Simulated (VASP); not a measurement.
# AgB (P6/mmm) in VASP: notebook

Runs on AgB. Level: PBE. Tasks: single point, relaxation of cell and atoms.

Program: VASP 6.6.1. These are calculated values, not measurements. Logs are shortened: lines on timing, memory, paths and dates and some standing lists are left out, and cuts for length are marked.

### 1 The cell of the first run

Symmetry: P6/mmm, No. 191, hexagonal system. Conventional cell: a = 2.804 Å, b = 2.804 Å, c = 4.312 Å, α = 90.00°, β = 90.00°, γ = 120.00°. Within 2.9 Å of Ag (site symmetry 6/mmm) lie 2 B at 2.16 Å and 6 Ag at 2.80 Å. Within 2.9 Å of B (site symmetry 6/mmm) lie 2 Ag at 2.16 Å and 6 B at 2.80 Å.

The cell was generated, and may not be a known phase.

### 2 Single point, PBE

INCAR reads:

```
SYSTEM = AgB
ALGO = Normal ; EDIFF = 1E-7
ENCUT = 520 ; GGA = PE
ISIF = 2 ; ISMEAR = 0
LASPH = .True. ; LCHARG = .True.
LELF = .True. ; LREAL = .False.
LVHAR = .True. ; LWAVE = .False.
NBANDS = 14 ; NELM = 100
PREC = Accurate ; SIGMA = 0.1
```

KPOINTS reads:

```
k-points
0
Gamma
  24 24 14
  0 0 0
```

POSCAR reads:

```
AgB
1.0
    2.8036369128      0.0000000000      0.0000000000
   -1.4018184564      2.4280207895      0.0000000000
    0.0000000000      0.0000000000      4.3121071822
Ag B
1 1
Direct
    0.0000000000      0.0000000000      0.0000000000
    0.0000000000      0.0000000000      0.5000000000
```

Potentials or basis: VASP PAW PBE potentials, release 64 (Ag, B).

On the command line:

```
$ cat potpaw_PBE.64/Ag/POTCAR potpaw_PBE.64/B/POTCAR > POTCAR
$ mpirun -np 1 vasp_std > vasp.out
```

OUTCAR:

```text
SYSTEM = AgB
   EDIFF = 1E-7
   ENCUT = 520
   GGA = PE
   ISIF = 2
   ISMEAR = 0
   LASPH = .True.
   LREAL = .False.
   NELM = 100
   PREC = Accurate

 ion  position               nearest neighbor table
   1  0.000  0.000  0.000-   2 2.16   2 2.16
   2  0.000  0.000  0.500-   1 2.16   1 2.16

  LATTYP: Found a hexagonal cell.
 ALAT       =     2.8036369128
 C/A-ratio  =     1.5380405225

  Lattice vectors:

 A1 = (   2.8036369128,   0.0000000000,   0.0000000000)
 A2 = (  -1.4018184564,   2.4280207895,   0.0000000000)
 A3 = (   0.0000000000,   0.0000000000,   4.3121071822)

Analysis of symmetry for initial positions (statically):
=====================================================================
 Subroutine PRICEL returns:
 Original cell was already a primitive cell.

 Routine SETGRP: Setting up the symmetry group for a
 hexagonal supercell.

 Subroutine GETGRP returns: Found 24 space group operations
 (whereof 24 operations were pure point group operations)
 out of a pool of 24 trial point group operations.

The static configuration has the point symmetry D_6h.

Analysis of symmetry for dynamics (positions and initial velocities):
=====================================================================
 Subroutine PRICEL returns:
 Original cell was already a primitive cell.

 Routine SETGRP: Setting up the symmetry group for a
 hexagonal supercell.

 Subroutine GETGRP returns: Found 24 space group operations
 (whereof 24 operations were pure point group operations)
 out of a pool of 24 trial point group operations.

The dynamic configuration has the point symmetry D_6h.

 Subroutine INISYM returns: Found 24 space group operations
 (whereof 24 operations are pure point group operations),
 and found     1 'primitive' translations

----------------------------------------------------------------------------------------

                                     Primitive cell

  volume of cell :      29.3538

  direct lattice vectors                    reciprocal lattice vectors
     2.803636913  0.000000000  0.000000000     0.356679567  0.205929044  0.000000000
    -1.401818456  2.428020790  0.000000000     0.000000000  0.411858088  0.000000000
     0.000000000  0.000000000  4.312107182     0.000000000  0.000000000  0.231905182

  length of vectors
     2.803636913  2.803636913  4.312107182     0.411858088  0.411858088  0.231905182

  position of ions in fractional coordinates (direct lattice)
     0.000000000  0.000000000  0.000000000
[... 83 lines left out ...]
   NFREE  =      0    steps in history (QN), initial steepest desc. (CG)
   ISIF   =      2    stress and relaxation
   ISYM   =      2    0-nonsym 1-usesym 2-fastsym
   POTIM  = 0.5000    time-step for ionic-motion
   TEBEG  =    0.0;   TEEND  =   0.0 temperature during run
   PSTRESS=    0.0 pullay stress
   NELECT =      14.0000    total number of electrons
   NUPDOWN=      -1.0000    fix difference up-down
   EMIN   =  10.00;   EMAX   =-10.00  energy-range for DOS
   EFERMI =   0.00;   METHOD = LEGACY
   ISMEAR =     0;   SIGMA  =   0.10  broadening in eV -4-tet -1-fermi 0-gaus
   EFERMI_NEDOS =   21; number of points for ismear=-14 and -15
   IALGO  =     38    algorithm
   IMIX   =      4    mixing-type and parameters
     AMIX     =   0.40;   BMIX     =  1.00
     AMIX_MAG =   1.60;   BMIX_MAG =  1.00
  volume/ion in A,a.u.               =      14.68        99.04
  Fermi-wavevector in a.u.,A,eV,Ry     =   1.279076  2.417103 22.259605  1.636035
  Thomas-Fermi vector in A             =   2.411582
   LORBIT       =      0    0 simple, 1 ext, 2 COOP (PROOUT), +10 PAW based schemes
   GGA     = PE    functional components
   LHFCALC =     F    Hartree Fock is set to
   AEXX    =    0.0000 exact exchange contribution
   IVDW    =     0    specifies the selected vdW correction
   LEPSILON=     F    determine dielectric tensor
   LRPA    =     F    only Hartree local field effects (RPA)
 non-spin polarized calculation
 Gauss-broadening in eV      SIGMA  =   0.10
  energy-cutoff  :      520.00
  volume of cell :       29.35
 maximum number of plane-waves:       802
 NGX is ok and might be reduce to    24

 number of electron      13.9999999 magnetization

 Free energy of the ion-electron system (eV)
  ---------------------------------------------------
  ext. energy  EPLUGINS =         0.00000000
  ---------------------------------------------------
  free energy    TOTEN  =        -6.38494509 eV

  energy without entropy =       -6.38282785  energy(sigma->0) =       -6.38388647

 E-fermi :   6.2586     XC(G=0): -11.2370

 val. band max:        6.2565338769   @ k =   0.3333   0.0833   0.0000
 cond. band min:       6.2593496025   @ k =   0.4583   0.0000   0.5000
 fundamental gap:      0.0028157257
 Fermi energy:         6.2585797125

 k-point     1 :       0.0000    0.0000    0.0000
  band No.  band energies     occupation
      1      -3.9572      2.00000
      2      -0.8177      2.00000
      3       0.8898      2.00000
      4       0.8898      2.00000
      5       1.8602      2.00000
      6       1.8602      2.00000
      7       3.6182      2.00000
      8       7.4631      0.00000
      9      12.0209      0.00000
     10      12.0209      0.00000
     11      18.3613      0.00000
     12      22.6962      0.00000
     13      23.8889      0.00000
     14      25.1622      0.00000
[... 377 lines left out ...]
      1      -1.1201      2.00000
      2      -0.5124      2.00000
      3       0.1820      2.00000
      4       1.5163      2.00000
      5       2.5392      2.00000
      6       3.0193      2.00000
      7       4.9399      2.00000
      8       6.7708      0.00000
      9       9.8644      0.00000
     10      10.3088      0.00000
     11      14.7322      0.00000
     12      17.1121      0.00000
     13      19.1668      0.00000
     14      20.8968      0.00000

 [... further k-points ...]
[... 5 lines left out ...]
  --------------------------------------------------------------------------------------
  -------------------------------------------------------------------------------------
  Total       -0.0470017     -0.0470017      0.0093591     -0.0000000      0.0000000      0.0000000
  in kB       -2.5654315     -2.5654315      0.5108333     -0.0000000      0.0000000      0.0000000
  external PRESSURE =      -1.5400099 kB  Pullay stress =       0.0000000 kB

 VOLUME and BASIS-vectors are now :
 -----------------------------------------------------------------------------
  energy-cutoff  :      520.00
  volume of cell :       29.35
      direct lattice vectors                 reciprocal lattice vectors
     2.803636913  0.000000000  0.000000000     0.356679567  0.205929044  0.000000000
    -1.401818456  2.428020790  0.000000000     0.000000000  0.411858088  0.000000000
     0.000000000  0.000000000  4.312107182     0.000000000  0.000000000  0.231905182

 POSITION                                       TOTAL-FORCE (eV/Angst)
 -----------------------------------------------------------------------------------
      0.00000      0.00000      0.00000        -0.000000      0.000000      0.000000
      0.00000      0.00000      2.15605         0.000000      0.000000      0.000000
 -----------------------------------------------------------------------------------
    total drift:                                0.000000      0.000000      0.000000

  FREE ENERGIE OF THE ION-ELECTRON SYSTEM (eV)
  ---------------------------------------------------
  free  energy   TOTEN  =        -6.3849450871 eV

  energy  without entropy=       -6.3828278457  energy(sigma->0) =       -6.38388647
```

OSZICAR:

```text
N       E                     dE             d eps       ncg     rms          rms(c)
DAV:   1     0.587913712231E+02    0.58791E+02   -0.67333E+03 13856   0.913E+02
DAV:   2    -0.620650664376E+01   -0.64998E+02   -0.59683E+02 16544   0.194E+02
DAV:   3    -0.745198224103E+01   -0.12455E+01   -0.12419E+01 16154   0.276E+01
DAV:   4    -0.745610055974E+01   -0.41183E-02   -0.41181E-02 15962   0.175E+00
DAV:   5    -0.745614034806E+01   -0.39788E-04   -0.39789E-04 16310   0.170E-01    0.840E+00
DAV:   6    -0.657113218132E+01    0.88501E+00   -0.86444E+00 15350   0.274E+01    0.669E+00
DAV:   7    -0.640076095645E+01    0.17037E+00   -0.56444E-01 14978   0.769E+00    0.306E+00
DAV:   8    -0.638850775094E+01    0.12253E-01   -0.52056E-02 15782   0.192E+00    0.497E-01
DAV:   9    -0.638508250330E+01    0.34252E-02   -0.10919E-02 15140   0.103E+00    0.123E-01
DAV:  10    -0.638495497926E+01    0.12752E-03   -0.50188E-04 16124   0.165E-01    0.360E-02
DAV:  11    -0.638494846313E+01    0.65161E-05   -0.11590E-04 16028   0.951E-02    0.148E-02
DAV:  12    -0.638494584967E+01    0.26135E-05   -0.82274E-06 15182   0.264E-02    0.598E-03
DAV:  13    -0.638494517583E+01    0.67384E-06   -0.11668E-06 16388   0.982E-03    0.215E-03
DAV:  14    -0.638494508705E+01    0.88773E-07   -0.74437E-08  7964   0.204E-03
   1 F= -.63849451E+01 E0= -.63838865E+01  d E =-.211724E-02
```

stdout:

```text
POSCAR found type information on POSCAR AgB
 POSCAR found :  2 types and       2 ions
 scaLAPACK will be used
 LDA part: xc-table for (Slater+PW92), standard interpolation
 POSCAR, INCAR and KPOINTS ok, starting setup
 FFT: planning ... GRIDC
 FFT: planning ... GRID_SOFT
 FFT: planning ... GRID
 WAVECAR not read
 entering main loop
```

Run time: 1.9 min. Hardware: 1 thread of Intel Xeon Platinum 8488C (Sapphire Rapids), shared host; peak memory 0.32 GiB.

Results:

```yaml
Free_energy: -6.3849 eV
Pressure: -0.2 GPa
Band_gap_on_the_k_mesh: zero (bands 7 and 8 overlap by 1.41 eV)
```

Levels at points of the mesh, in eV from the Fermi level:
```tsv
k point	band 4	band 5	band 6	band 7	band 8	band 9	band 10	band 11
(0.00, 0.00, 0.00)	-5.37	-4.40	-4.40	-2.64	1.20	5.76	5.76	12.10
(0.50, 0.00, 0.00)	-4.72	-3.47	-3.44	-1.37	0.51	3.75	4.02	8.39
(0.00, 0.00, 0.50)	-5.36	-5.36	-4.49	-4.49	6.35	6.35	8.52	9.35
(0.50, 0.00, 0.50)	-4.87	-4.34	-3.47	-0.86	0.91	1.48	4.60	11.55
```

### 3 Relaxation of cell and atoms, PBE

This run uses another cell than the first one, of 14.87 Å³/atom.

INCAR reads:

```
SYSTEM = AgB
  ALGO = Normal
  EDIFF = 1E-7
  EDIFFG = -0.01
  ENCUT = 600
  GGA = PE
  IBRION = 2
  ISIF = 3
  ISMEAR = 0
  LASPH = .True.
  LCHARG = .False.
  LREAL = .False.
  LWAVE = .False.
  NELM = 100
  NSW = 100
  PREC = Accurate
  SIGMA = 0.1
```

KPOINTS is that of step 2.

POSCAR reads:

```
AgB
1.0
    2.8327228704      0.0000000000      0.0000000000
   -1.4163614352      2.4532099676      0.0000000000
    0.0000000000      0.0000000000      4.2782018990
Ag B
1 1
Direct
    0.0000000000      0.0000000000      0.0000000000
    0.0000000000      0.0000000000      0.5000000000
```

Potentials or basis: VASP PAW PBE potentials, release 64 (Ag, B).

On the command line:

```
$ cat potpaw_PBE.64/Ag/POTCAR potpaw_PBE.64/B/POTCAR > POTCAR
$ mpirun -np 1 vasp_std > vasp.out
```

Wall time 4.6 min (1 thread of Intel Xeon Platinum 8488C (Sapphire Rapids), shared host); peak memory 0.36 GiB.

Results (log left out):

```yaml
Free_energy: -6.3852 eV
Relaxed_volume: 14.64 Å³/atom
Relaxed_cell: a = 2.799 Å, b = 2.799 Å, c = 4.314 Å, α = 90.00°, β = 90.00°, γ = 120.00°
Space_group_after_relaxing_to_0.1_Å: P6/mmm (No. 191)
Energy_gained_by_relaxing: 2.9 meV/atom
Ionic_steps: 5
Pressure_after_relaxing: 0.0 GPa
Band_gap_on_the_k_mesh: zero (bands 7 and 8 overlap by 1.41 eV)
```

Step by step:
```csv
step,energy change (eV),largest force (eV/Å),pressure (GPa),volume (Å³)
1,0.0000,0.0000,-0.43,29.73
2,-0.0050,0.0000,-0.88,29.56
3,-0.0050,0.0000,-0.89,29.55
4,-0.0056,0.0000,0.36,29.16
5,-0.0057,0.0000,-0.01,29.27
```

Final structure:
```
Ag B
1.0
     2.79902    0.00000    0.00000
    -1.39951    2.42402    0.00000
     0.00000    0.00000    4.31429
Ag B
1 1
Direct
  0.00000 0.00000 0.00000
  0.00000 0.00000 0.50000
```

Levels at points of the mesh, in eV from the Fermi level:
```tsv
k point	band 4	band 5	band 6	band 7	band 8	band 9	band 10	band 11
(0.00, 0.00, 0.00)	-5.38	-4.39	-4.39	-2.66	1.18	5.80	5.80	12.11
(0.50, 0.00, 0.00)	-4.72	-3.47	-3.45	-1.36	0.51	3.77	4.01	8.41
(0.00, 0.00, 0.50)	-5.37	-5.37	-4.49	-4.49	6.38	6.38	8.51	9.31
(0.50, 0.00, 0.50)	-4.87	-4.33	-3.47	-0.88	0.90	1.50	4.62	11.58
```
